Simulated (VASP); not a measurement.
# Al23GeN24 (a cell with a defect) in VASP: single point with PBEsol

Aim: the single point of Al23GeN24 (a cell with a defect) with PBEsol.

Program: VASP 6.6.1. These are calculated values, not measurements. Logs are shortened: lines on timing, memory, paths and dates and some standing lists are left out, and cuts for length are marked.

### 1 The cell of the first run

The cell holds a defect, 96 atoms: a = 9.341 Å, b = 10.787 Å, c = 9.967 Å, α = 90.00°, β = 90.00°, γ = 90.00°.

### 2 Single point, PBEsol

Contents of INCAR:

```
SYSTEM = Al23GeN24
  ALGO = Normal
  EDIFF = 1E-6
  ENCUT = 520
  GGA = PS
  GGA_COMPAT = .FALSE.
  ISIF = 2
  ISMEAR = -1
  LASPH = .TRUE.
  LCHARG = .TRUE.
  LELF = .TRUE.
  LREAL = Auto
  LVHAR = .TRUE.
  LWAVE = .FALSE.
  NBANDS = 257
  NELM = 120
  PREC = Accurate
  SIGMA = 0.05
```

Contents of KPOINTS:

```
k-points
0
G
  1 1 1
  0 0 0
```

Contents of POSCAR:

```
Al23GeN24
1.0
    9.3414480000      0.0000000000      0.0000000000
    0.0000000000     10.7865750000      0.0000000000
    0.0000000000      0.0000000000      9.9670570000
Al N Ge
46 48 2
Direct
    0.1663600000      0.0864800000      0.2507990000
    0.1670740000      0.0841900000      0.7446970000
    0.9998010000      0.3345630000      0.2503410000
    0.9999240000      0.3344690000      0.7463850000
    0.5004440000      0.0824930000      0.2498380000
    0.5003620000      0.0853570000      0.7469840000
    0.3343770000      0.3342400000      0.2361350000
    0.3316890000      0.3330610000      0.7584960000
    0.1659250000      0.5834500000      0.2498880000
    0.1681830000      0.5823460000      0.7466290000
    0.9975650000      0.8320820000      0.2502220000
    0.9997250000      0.8327700000      0.7452460000
    0.8333250000      0.0841420000      0.2499100000
    0.8329310000      0.0840070000      0.7476070000
    0.6653910000      0.3340660000      0.2360370000
    0.6685990000      0.3327910000      0.7591900000
    0.5003210000      0.5825390000      0.2363410000
    0.5002610000      0.5854460000      0.7585390000
    0.3355440000      0.8322090000      0.2508170000
    0.3335860000      0.8331090000      0.7446410000
    0.8336870000      0.5835350000      0.2494950000
    0.8315090000      0.5824720000      0.7465470000
    0.6670460000      0.8332130000      0.2497470000
    0.6667060000      0.8330230000      0.7471250000
    0.9995490000      0.1673690000      0.4988090000
    0.9976520000      0.1693900000      0.9984120000
    0.3335880000      0.1687900000      0.4961880000
    0.3343170000      0.1640520000      0.0012290000
    0.1685600000      0.4157030000      0.4962660000
    0.1633250000      0.4168030000      0.0004450000
    0.9999690000      0.6657050000      0.4989950000
    0.0001550000      0.6636700000      0.9987900000
    0.6668010000      0.1690360000      0.4963950000
    0.6686730000      0.1635790000      0.0004830000
    0.5001100000      0.4169450000      0.9749790000
    0.3352120000      0.6656770000      0.4962840000
    0.3303200000      0.6676820000      0.0013860000
    0.1663910000      0.9167790000      0.4991320000
    0.8311150000      0.4159370000      0.4962370000
    0.8365270000      0.4173880000      0.0003410000
    0.6648780000      0.6661360000      0.4961470000
    0.6694150000      0.6700300000      0.0007240000
    0.5003960000      0.9175660000      0.4989950000
    0.5024060000      0.9174970000      0.9985530000
    0.8332270000      0.9171420000      0.4986430000
    0.8325650000      0.9182340000      0.9995880000
    0.0001020000      0.1673510000      0.1891120000
    0.0002070000      0.1667340000      0.6896670000
    0.3337080000      0.1624000000      0.1893480000
    0.3331150000      0.1684770000      0.6883630000
    0.1635150000      0.4190030000      0.1893030000
    0.1685480000      0.4159910000      0.6878310000
    0.0001790000      0.6676720000      0.1891190000
    0.9999810000      0.6663860000      0.6897550000
    0.6663770000      0.1627220000      0.1893840000
    0.6670180000      0.1685760000      0.6883470000
    0.4996990000      0.4171590000      0.1763400000
    0.5000690000      0.4172980000      0.7761370000
    0.3290380000      0.6688440000      0.1894620000
    0.3350490000      0.6666220000      0.6883380000
    0.1659910000      0.9171740000      0.1885500000
    0.1664050000      0.9167130000      0.6897280000
    0.8363970000      0.4189470000      0.1893500000
    0.8314390000      0.4159510000      0.6878600000
    0.6706870000      0.6687520000      0.1894130000
    0.6648690000      0.6665090000      0.6879860000
    0.4998900000      0.9155930000      0.1890680000
    0.4999100000      0.9173740000      0.6899810000
    0.8342030000      0.9172080000      0.1897900000
    0.8337040000      0.9166660000      0.6894340000
    0.1659410000      0.0825490000      0.4402770000
    0.1650340000      0.0803030000      0.9388040000
    0.9998230000      0.3333510000      0.4406490000
    0.0001950000      0.3338200000      0.9370240000
    0.5000650000      0.0834730000      0.4403360000
    0.5001630000      0.0827200000      0.9381120000
    0.3273040000      0.3301140000      0.4246980000
    0.3205820000      0.3260960000      0.9498470000
    0.1667170000      0.5836230000      0.4403280000
    0.1667380000      0.5836630000      0.9378680000
    0.0003980000      0.8332220000      0.4398460000
    0.0016670000      0.8333510000      0.9394950000
    0.8339430000      0.0831460000      0.4402660000
    0.8355530000      0.0816980000      0.9384950000
    0.6715750000      0.3308800000      0.4251860000
    0.6788750000      0.3269670000      0.9505910000
    0.4999630000      0.5897600000      0.4250440000
    0.4997560000      0.5979630000      0.9497900000
    0.3326920000      0.8346110000      0.4402830000
    0.3298250000      0.8363500000      0.9388990000
    0.8334010000      0.5837600000      0.4400700000
    0.8334620000      0.5843740000      0.9377730000
    0.6668990000      0.8345070000      0.4401680000
    0.6687420000      0.8356870000      0.9382290000
    0.4993060000      0.4168180000      0.5047060000
    0.1653630000      0.9170580000      0.9993370000
```

Potentials or basis: VASP PAW PBE potentials, release 64 (Al, N, Ge_d).

The run is started by

```bash
cat potpaw_PBE.64/Al/POTCAR potpaw_PBE.64/N/POTCAR potpaw_PBE.64/Ge_d/POTCAR > POTCAR
mpirun -np 1 vasp_gam > vasp.out
```

OUTCAR:

```text
SYSTEM = Al23GeN24
   EDIFF = 1E-6
   ENCUT = 520
   GGA = PS
   ISIF = 2
   ISMEAR = -1
   LASPH = .TRUE.
   LREAL = Auto
   NELM = 120
   PREC = Accurate

 ion  position               nearest neighbor table
   1  0.166  0.086  0.251-  49 1.87  47 1.88  71 1.89  61 1.93  27 3.03  25 3.05  28 3.06  38 3.08
                             3 3.10  26 3.10  96 3.10   7 3.10  13 3.11   5 3.12  11 3.16  19 3.17
   2  0.167  0.084  0.745-  48 1.88  50 1.88  62 1.89  72 1.94  38 3.04  25 3.04  27 3.06   8 3.10
                            96 3.11   6 3.11  28 3.12   4 3.12  14 3.12  26 3.12  20 3.12  12 3.13
   3  1.000  0.335  0.250-  63 1.88  51 1.88  73 1.90  47 1.90  29 3.04  39 3.04  30 3.05  40 3.06
                            25 3.06  26 3.08   1 3.10   9 3.10  21 3.10  13 3.12  15 3.13   7 3.13
   4  1.000  0.334  0.746-  64 1.89  48 1.90  52 1.90  74 1.90  25 3.06  29 3.08  39 3.08  26 3.08
                            30 3.09  40 3.09  16 3.10  10 3.10   8 3.10  22 3.10   2 3.12  14 3.12
   5  0.500  0.082  0.250-  55 1.87  49 1.88  75 1.90  67 1.90  28 3.05  27 3.05  33 3.05  43 3.05
                            34 3.07  44 3.07  23 3.11  19 3.11  13 3.11   1 3.12  15 3.12   7 3.13
   6  0.500  0.085  0.747-  56 1.89  50 1.89  68 1.90  76 1.91  43 3.06  33 3.08  27 3.08  28 3.09
                            44 3.09  34 3.09  16 3.10   8 3.10  14 3.11   2 3.11  24 3.13  20 3.14
   7  0.334  0.334  0.236-  77 1.88  57 1.88  51 1.90  49 1.91  28 2.98  30 2.98  15 3.09  17 3.09
                             1 3.10   9 3.12   3 3.13   5 3.13  29 3.15  27 3.15  35 3.16
   8  0.332  0.333  0.758-  58 1.82  52 1.90  50 1.91  78 1.91  35 2.82  30 3.02  28 3.03  10 3.09
                             2 3.10   4 3.10   6 3.10  95 3.11  18 3.14  16 3.15  29 3.15  27 3.16
   9  0.166  0.583  0.250-  51 1.87  59 1.88  53 1.89  79 1.90  29 3.05  37 3.05  36 3.05  31 3.06
[... 121 lines left out ...]
  93  0.667  0.835  0.440-  45 1.88  43 1.89  23 1.90  41 1.90
  94  0.669  0.836  0.938-  46 1.87  44 1.89  42 1.89  24 1.91
  95  0.499  0.417  0.505-  85 2.02  77 2.02  87 2.03  29 3.09  27 3.09  36 3.09  33 3.10  39 3.10
                            41 3.10   8 3.11  18 3.12  16 3.12
  96  0.165  0.917  0.999-  72 1.86  90 1.87  82 1.87  61 1.89  11 3.09  28 3.10  37 3.10   1 3.10
                            12 3.10  19 3.11  46 3.11   2 3.11  20 3.12  32 3.14  26 3.14

  LATTYP: Found a simple orthorhombic cell.
 ALAT       =     9.3414480000
 B/A-ratio  =     1.0669713089
 C/A-ratio  =     1.1547005346

  Lattice vectors:

 A1 = (  -9.3414480000,   0.0000000000,   0.0000000000)
 A2 = (   0.0000000000,   0.0000000000,   9.9670570000)
 A3 = (   0.0000000000,  10.7865750000,   0.0000000000)

Analysis of symmetry for initial positions (statically):
=====================================================================
 Subroutine PRICEL returns:
 Original cell was already a primitive cell.

 Routine SETGRP: Setting up the symmetry group for a
 simple orthorhombic supercell.

 Subroutine GETGRP returns: Found  1 space group operations
 (whereof  1 operations were pure point group operations)
 out of a pool of  8 trial point group operations.

The static configuration has the point symmetry C_1 .

Analysis of symmetry for dynamics (positions and initial velocities):
=====================================================================
 Subroutine PRICEL returns:
 Original cell was already a primitive cell.

 Routine SETGRP: Setting up the symmetry group for a
 simple orthorhombic supercell.

 Subroutine GETGRP returns: Found  1 space group operations
 (whereof  1 operations were pure point group operations)
 out of a pool of  8 trial point group operations.

[... 231 lines left out ...]
   NGXF,Y,Z  is equivalent  to a cutoff of  24.92, 24.66, 26.69 a.u.
 SYSTEM =  Al23GeN24
   PREC   = accura    normal or accurate (medium, high low for compatibility)
   ISTART =      0    job   : 0-new  1-cont  2-samecut
   ICHARG =      2    charge: 1-file 2-atom 10-const
   ISPIN  =      1    spin polarized calculation?
   LNONCOLLINEAR =      F non collinear calculations
   LSORBIT =      F    spin-orbit coupling
   LASPH  =      T    aspherical Exc in radial PAW
   ENCUT  =  520.0 eV  38.22 Ry    6.18 a.u.  17.37 20.06 18.53*2*pi/ulx,y,z
   NELM   =    120;   NELMIN=  2; NELMDL= -5     # of ELM steps
   EDIFF  = 0.1E-05   stopping-criterion for ELM
   LREAL  =      T    real-space projection
   EDIFFG = 0.1E-04   stopping-criterion for IOM
   NSW    =      0    number of steps for IOM
   IBRION =     -1    ionic relax: 0-MD 1-quasi-New 2-CG
   NFREE  =      0    steps in history (QN), initial steepest desc. (CG)
   ISIF   =      2    stress and relaxation
   ISYM   =      2    0-nonsym 1-usesym 2-fastsym
   POTIM  = 0.5000    time-step for ionic-motion
   TEBEG  =    0.0;   TEEND  =   0.0 temperature during run
   PSTRESS=    0.0 pullay stress
   NELECT =     406.0000    total number of electrons
   NUPDOWN=      -1.0000    fix difference up-down
   EMIN   =  10.00;   EMAX   =-10.00  energy-range for DOS
   EFERMI =   0.00;   METHOD = LEGACY
   ISMEAR =    -1;   SIGMA  =   0.05  broadening in eV -4-tet -1-fermi 0-gaus
   EFERMI_NEDOS =   21; number of points for ismear=-14 and -15
   IALGO  =     38    algorithm
   IMIX   =      4    mixing-type and parameters
     AMIX     =   0.40;   BMIX     =  1.00
     AMIX_MAG =   1.60;   BMIX_MAG =  1.00
  volume/ion in A,a.u.               =      10.46        70.60
  Fermi-wavevector in a.u.,A,eV,Ry     =   1.210492  2.287498 19.936494  1.465291
  Thomas-Fermi vector in A             =   2.346037
   LORBIT       =      0    0 simple, 1 ext, 2 COOP (PROOUT), +10 PAW based schemes
   GGA     = PS    functional components
   LHFCALC =     F    Hartree Fock is set to
   AEXX    =    0.0000 exact exchange contribution
   IVDW    =     0    specifies the selected vdW correction
   LEPSILON=     F    determine dielectric tensor
   LRPA    =     F    only Hartree local field effects (RPA)
 non-spin polarized calculation
  energy-cutoff  :      520.00
  volume of cell :     1004.30
 maximum number of plane-waves:     13542
 NGX is ok and might be reduce to    70

 number of electron     405.9999978 magnetization

 Free energy of the ion-electron system (eV)
  ---------------------------------------------------
  ext. energy  EPLUGINS =         0.00000000
  ---------------------------------------------------
  free energy    TOTEN  =      -743.15270301 eV

  energy without entropy =     -743.15270273  energy(sigma->0) =     -743.15270287

 E-fermi :   9.3543     XC(G=0): -11.1595

 val. band max:        8.5370493917   @ k =   0.0000   0.0000   0.0000
 cond. band min:      10.1716125625   @ k =   0.0000   0.0000   0.0000
 fundamental gap:      1.6345631708
 Fermi energy:         9.3543158871

 k-point     1 :       0.0000    0.0000    0.0000
  band No.  band energies     occupation
      1     -17.7441      2.00000
      2     -17.7410      2.00000
      3     -17.7372      2.00000
      4     -17.6355      2.00000
      5     -17.6284      2.00000
      6     -15.9466      2.00000
[... 207 lines left out ...]
    214      11.6972      0.00000
    215      11.7879      0.00000
 [bands above 215 left out]

------------------------ aborting loop because EDIFF is reached ----------------------------------------

  FORCE on cell =-STRESS in cart. coord.  units (eV):
  Direction    XX          YY          ZZ          XY          YZ          ZX
  --------------------------------------------------------------------------------------
  -------------------------------------------------------------------------------------
  Total       13.6960328      4.6636305     14.6762291      0.0230883      0.0476697      0.1107674
  in kB       21.8494575      7.4399499     23.4131773      0.0368330      0.0760482      0.1767086
  external PRESSURE =      17.5675282 kB  Pullay stress =       0.0000000 kB

 VOLUME and BASIS-vectors are now :
 -----------------------------------------------------------------------------
  energy-cutoff  :      520.00
  volume of cell :     1004.30
      direct lattice vectors                 reciprocal lattice vectors
     9.341448000  0.000000000  0.000000000     0.107049785  0.000000000  0.000000000
     0.000000000 10.786575000  0.000000000     0.000000000  0.092707834  0.000000000
     0.000000000  0.000000000  9.967057000     0.000000000  0.000000000  0.100330519

 POSITION                                       TOTAL-FORCE (eV/Angst)
 -----------------------------------------------------------------------------------
      1.55404      0.93282      2.49973         0.003262      0.018433     -0.033860
      1.56071      0.90812      7.42244        -0.017631      0.021120     -0.013902
      9.33959      3.60879      2.49516         0.004752      0.023301     -0.027794
      9.34074      3.60777      7.43926         0.002889     -0.023553      0.008902
      4.67487      0.88982      2.49015        -0.000682      0.008791     -0.030505
      4.67411      0.92071      7.44523        -0.000516      0.020854     -0.023587
[... 88 lines left out ...]
      4.66424      4.49604      5.03043         0.017948     -0.010856     -0.077884
      1.54473      9.89191      9.96045        -0.000827     -0.013894     -0.017958
 -----------------------------------------------------------------------------------
    total drift:                               -0.002301      0.006633     -0.017737

  FREE ENERGIE OF THE ION-ELECTRON SYSTEM (eV)
  ---------------------------------------------------
  free  energy   TOTEN  =      -743.1527030076 eV

  energy  without entropy=     -743.1527027313  energy(sigma->0) =     -743.15270287
```

It took 7.7 min on 1 thread of Intel Xeon Platinum 8259CL at 2.50GHz (Skylake/Cascade Lake), shared host; peak memory 0.88 GiB.

What came out:

```
Free energy            : -743.1527 eV
Pressure               : 1.8 GPa
Largest force          : 0.183 eV/Å
Band gap on the k mesh : 1.63 eV
```

Forces in eV/Å, atoms in the order of the input:
```
Al   0.003  0.018 -0.034
Al  -0.018  0.021 -0.014
Al   0.005  0.023 -0.028
Al   0.003 -0.024  0.009
Al  -0.001  0.009 -0.031
Al  -0.001  0.021 -0.024
Al  -0.033  0.013 -0.091
Al  -0.032 -0.017  0.024
Al  -0.025  0.055 -0.037
Al  -0.018  0.060 -0.021
Al   0.006  0.036 -0.028
Al   0.004  0.042 -0.010
Al  -0.005  0.019 -0.039
Al   0.017  0.021 -0.012
Al   0.034  0.014 -0.086
Al   0.028 -0.016  0.018
Al  -0.001  0.080 -0.093
Al  -0.002  0.115 -0.010
Al  -0.009  0.042 -0.031
Al  -0.014  0.066 -0.007
Al   0.028  0.051 -0.035
Al   0.018  0.059 -0.021
Al   0.013  0.043 -0.039
Al   0.009  0.064 -0.001
Al  -0.002 -0.045 -0.022
Al  -0.001 -0.024 -0.034
Al   0.000 -0.072 -0.019
Al  -0.025 -0.075 -0.036
Al  -0.040 -0.020 -0.033
Al  -0.033 -0.028 -0.033
Al   0.003 -0.010 -0.021
Al   0.005 -0.006 -0.028
Al   0.001 -0.068 -0.027
Al   0.024 -0.072 -0.033
Al  -0.005 -0.023  0.029
Al  -0.053  0.004 -0.021
Al  -0.019 -0.001 -0.035
Al  -0.014 -0.043 -0.018
Al   0.026 -0.020 -0.035
Al   0.038 -0.029 -0.028
Al   0.048 -0.005 -0.021
Al   0.004  0.006 -0.035
Al  -0.006 -0.042 -0.025
Al  -0.006 -0.058 -0.034
Al   0.012 -0.044 -0.021
Al  -0.009 -0.052 -0.039
N    0.006 -0.028  0.042
N   -0.001 -0.040  0.018
N   -0.010 -0.037  0.049
N    0.014 -0.020  0.009
N    0.009 -0.071  0.056
N    0.034 -0.030 -0.056
N   -0.002 -0.059  0.033
N    0.003 -0.071  0.023
N    0.006 -0.039  0.045
N   -0.013 -0.020  0.018
N    0.002 -0.072  0.017
N    0.001 -0.056 -0.048
N    0.013 -0.066  0.043
N    0.022 -0.095  0.013
N    0.003 -0.041  0.017
N    0.021 -0.053  0.016
N   -0.013 -0.058  0.049
N   -0.035 -0.022 -0.045
N   -0.013 -0.064  0.042
N   -0.022 -0.090  0.010
N   -0.002 -0.056  0.030
N   -0.001 -0.042  0.027
N   -0.003 -0.046  0.040
N   -0.016 -0.056  0.017
N    0.006  0.065  0.025
N    0.019  0.028  0.025
N    0.001  0.061  0.022
N   -0.001  0.041  0.030
N   -0.002  0.073  0.032
N   -0.005  0.076  0.030
N    0.096  0.085  0.131
N    0.031  0.087 -0.028
N    0.021  0.029  0.044
N    0.006  0.023  0.021
N    0.009  0.043  0.037
N    0.045  0.039  0.024
N   -0.008  0.079  0.033
N   -0.008  0.058  0.017
N   -0.092  0.083  0.122
N   -0.034  0.082 -0.030
N   -0.007 -0.046  0.113
N    0.006  0.042  0.032
N    0.014  0.041  0.036
N   -0.025  0.031  0.014
N   -0.022  0.037  0.048
N   -0.003  0.032  0.016
N   -0.017  0.039  0.027
N   -0.008  0.043  0.021
Ge   0.018 -0.011 -0.078
Ge  -0.001 -0.014 -0.018
```

Levels at points of the mesh, in eV from the valence-band top:
```tsv
k point	band 200	band 201	band 202	band 203	band 204	band 205	band 206	band 207
(0.00, 0.00, 0.00)	-2.55	-2.40	-2.26	0.00	1.63	2.20	2.29	2.51
```

Caveat: the k points lie up to 0.67 Å⁻¹ apart; the PAW data sets were made with another functional, which shifts forces and pressure a little.
